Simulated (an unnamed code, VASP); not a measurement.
# One calculation of Al2O3, two programs

```
Al O
1.0
     2.38537    1.37719    4.43073
    -2.38537    1.37719    4.43073
     0.00000   -2.75438    4.43073
Al O
4 6
Direct
  0.00000 0.00000 0.00000
  0.50000 0.50000 0.50000
  0.30643 0.30643 0.30643
  0.69357 0.69357 0.69357
  0.89128 0.60451 0.27918
  0.72082 0.10872 0.39549
  0.39549 0.72082 0.10872
  0.60451 0.27918 0.89128
  0.27918 0.89128 0.60451
  0.10872 0.39549 0.72082
```

Alike in both runs: functional LDA; k mesh 6 × 6 × 6; occupations gaussian, width 0.02 eV; no spin polarisation.

The unnamed code relaxed the structure, and its values are those at the end. VASP's run is a single point on that final structure, the one shown.

|  | VASP | unnamed code |
| --- | --- | --- |
| version | VASP 6.6.1 | unnamed code |
| potentials or method | VASP PAW LDA potentials, release 64 (Al, O), cutoff 600 eV | scalar-relativistic, plane waves, PAW |
| valence electrons in the cell | 48 | 48 |

The unnamed code gave:

| Item | Value |
| --- | --- |
| gap on the k mesh at the Fermi level (eV) | 6.18 |
| least direct gap on the mesh (eV) | 6.20 |
| pressure (GPa) | 0.0 |
| rms of the force components (eV/Å) | 0.001 |

**Question.** What did VASP give for the same quantities?

**Answer.** gap on the k mesh at the Fermi level (eV): 6.19; least direct gap on the mesh (eV): 6.21; pressure (GPa): 0.6; rms of the force components (eV/Å): 0.014.

The unnamed code warns that its potentials were made for another functional, while VASP's fit it. LDA's correlation is that of Perdew and Zunger in VASP and of Perdew and Wang (1992) in the unnamed code.

Run times:

- unnamed code: 4.4 s of wall time on 8 threads of an Intel Xeon 6975P-C (Granite Rapids), started by `dft run input.yaml --threads 8 --pin off --max-ram 22528MiB --backend cpu --events-out ev --progress --plain --runs-dir out`.

Each time is that of a single run on a host shared with other jobs, which can slow it. The unnamed code's time covers its whole relaxation, of 7 steps. The unnamed code was a development build. These times show the scale of the cost.
